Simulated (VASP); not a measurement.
# RuS: single point with PBE

RuS:

```
CELL_PARAMETERS angstrom
0.00000 2.60052 2.60052
2.60052 0.00000 2.60052
2.60052 2.60052 0.00000
ATOMIC_POSITIONS crystal
Ru 0.03845 0.96155 0.03845
S 0.25000 0.25000 0.25000
```

This cell differs from its parent crystal: atom 1 (Ru) moved 0.2 Å along y.

| Quantity | Value |
| --- | --- |
| Program | VASP 6.6.1 |
| Task | single point |
| Functional | PBE |
| Potentials or basis | VASP PAW PBE potentials, release 64 (Ru_pv, S) |
| Cutoff | 520 eV |
| k mesh | 10 × 10 × 10 |
| Occupations | gaussian, width 0.05 eV |
| Spin | no spin polarisation |

```
Pressure               : 3.6 GPa
Largest force          : 2.955 eV/Å
Band gap on the k mesh : zero (bands 10 and 11 overlap by 2.81 eV)
```

Forces on the atoms (eV/Å):
```
Ru   0.000 -2.955  0.000
S    0.000  2.955  0.000
```

Stress tensor (GPa, compression positive):
```
 4.42  0.00 11.89
 0.00  1.97  0.00
11.89  0.00  4.42
```

Levels at points of the mesh, in eV from the Fermi level:
```csv
k point,band 8,band 9,band 10,band 11,band 12,band 13
"(0.00, 0.00, 0.00)",-2.19,-1.98,1.74,2.51,3.98,4.15
"(0.50, 0.00, 0.00)",-1.96,-1.49,-0.84,1.82,2.15,4.31
"(0.00, 0.50, 0.00)",-2.28,-1.73,-1.65,0.62,1.27,4.60
"(0.50, 0.50, 0.00)",-2.69,-1.40,-0.91,-0.63,-0.33,5.91
"(0.50, 0.00, 0.50)",-2.74,-1.36,-0.92,-0.80,0.02,5.96
```

Wall time 3.1 min on 1 thread of AMD EPYC 7R43 64-Core Processor (Zen 3) (shared host), peak memory 0.19 GiB.

Caveat: the cell differs from its parent crystal (atom 1 (Ru) moved 0.2 Å along y); the cell stands under pressure; forces of over 1 eV/Å act on the atoms, so gaps and moduli don't describe the material at rest.
